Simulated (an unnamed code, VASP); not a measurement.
## One calculation of HgO2, two programs

File INCAR:

```
  PREC = Accurate
  ENCUT = 520
  EDIFF = 1E-6
  ISMEAR = -1
  SIGMA = 0.1
  LREAL = False
  LASPH = True
  NELM = 120
  ALGO = Normal
  ISIF = 2
  LWAVE = False
  LCHARG = False
  GGA = PE
  NBANDS = 73
  GGA_COMPAT = False
  NELMDL = -8
```

File KPOINTS:

```
Automatic mesh
0
Gamma
  5 5 1
```

Contents of POSCAR:

```
HgO2
1.0
   -3.5346880000      0.0000000000      0.0000000000
    0.6532900000      3.4299700000      0.0000000000
    0.0000000000      0.0000000000    -23.8371790000
Hg O
5 10
Direct
    0.8956590000      0.8640510000      0.9274910000
    0.6885190000      0.6562250000      0.7921120000
    0.3919470000      0.4147280000      0.6504880000
    0.1562990000      0.1541080000      0.5169140000
    0.9178140000      0.8829490000      0.3783670000
    0.4999040000      0.4661010000      0.9704240000
    0.2603160000      0.3007810000      0.8321860000
    0.0043580000      0.9949770000      0.6924630000
    0.7411930000      0.7810460000      0.5528760000
    0.5366950000      0.4660030000      0.4124030000
    0.2920570000      0.2684370000      0.8940840000
    0.0729270000      0.0020970000      0.7565640000
    0.7746300000      0.8235160000      0.6162700000
    0.5487570000      0.5906140000      0.4794530000
    0.3233540000      0.3270280000      0.3346060000
```

Input for the unnamed code:

```yaml
crystal:
  lattice:
    - [3.534688, 0.0, 0.0]
    - [-0.65329, -3.42997, 0.0]
    - [0.0, 0.0, 23.837179]
  atoms:
    - { symbol: Hg, position: [0.104341, 0.135949, 0.072509] }
    - { symbol: Hg, position: [0.311481, 0.343775, 0.207888] }
    - { symbol: Hg, position: [0.608053, 0.585272, 0.349512] }
    - { symbol: Hg, position: [0.843701, 0.845892, 0.483086] }
    - { symbol: Hg, position: [0.082186, 0.117051, 0.621633] }
    - { symbol: O, position: [0.500096, 0.533899, 0.029576] }
    - { symbol: O, position: [0.739684, 0.699219, 0.167814] }
    - { symbol: O, position: [0.995642, 0.005023, 0.307537] }
    - { symbol: O, position: [0.258807, 0.218954, 0.447124] }
    - { symbol: O, position: [0.463305, 0.533997, 0.587597] }
    - { symbol: O, position: [0.707943, 0.731563, 0.105916] }
    - { symbol: O, position: [0.927073, 0.997903, 0.243436] }
    - { symbol: O, position: [0.22537, 0.176484, 0.38373] }
    - { symbol: O, position: [0.451243, 0.409386, 0.520547] }
    - { symbol: O, position: [0.676646, 0.672972, 0.665394] }
kpoints:
  mp_grid: { grid: [5, 5, 1], shift: [0.0, 0.0, 0.0] }
magnetization:
  spin_polarized: false
scf:
  occupations: { method: fermi_dirac }
  lower_state_search: "off"
  max_iter: 200
hamiltonian:
  pseudopotentials: { kind: paw }
  xc: pbe
basis:
  ecutwfc: 420
  fft_grid_basis: typed
output:
  forces: true
  stress: true
  eigenvalues: true
  populations: true
  elf: true
  write_potential: true
  volumetric_format: npy
  dos:
    e_range: [-12, 8]
    de: 0.05
    projected: { site_lists: { Hg: [Hg], O: [O] } }
    method: { smearing: { sigma: 0.1, scheme: gaussian } }
checkpoint:
  read: saved_state
```

Alike in both runs: task single point; functional PBE; k mesh 5 × 5 × 1; no spin polarisation.

|  | VASP | unnamed code |
| --- | --- | --- |
| version | VASP 6.6.1 | unnamed code |
| potentials or method | VASP PAW PBE potentials, release 64 (Hg, O) | PAW plane waves |
| plane-wave cutoff (eV) | 520 | 420 |
| occupations | fermi-dirac, width 0.1 eV | fermi-dirac |
| valence electrons in the cell | 120 | 160 |

```csv
,VASP,unnamed code,unnamed code less VASP
rms of the force components (eV/Å),1.573,1.465,-0.1083
```

VASP's potentials hold 120 valence electrons a cell and the unnamed code's 160, so a difference there can come from the potentials and not from the codes. The unnamed code's warnings: xc potential rough in thin density.

The k mesh is coarse, so the values compare programs but aren't converged. Neither program's run includes spin-orbit coupling.
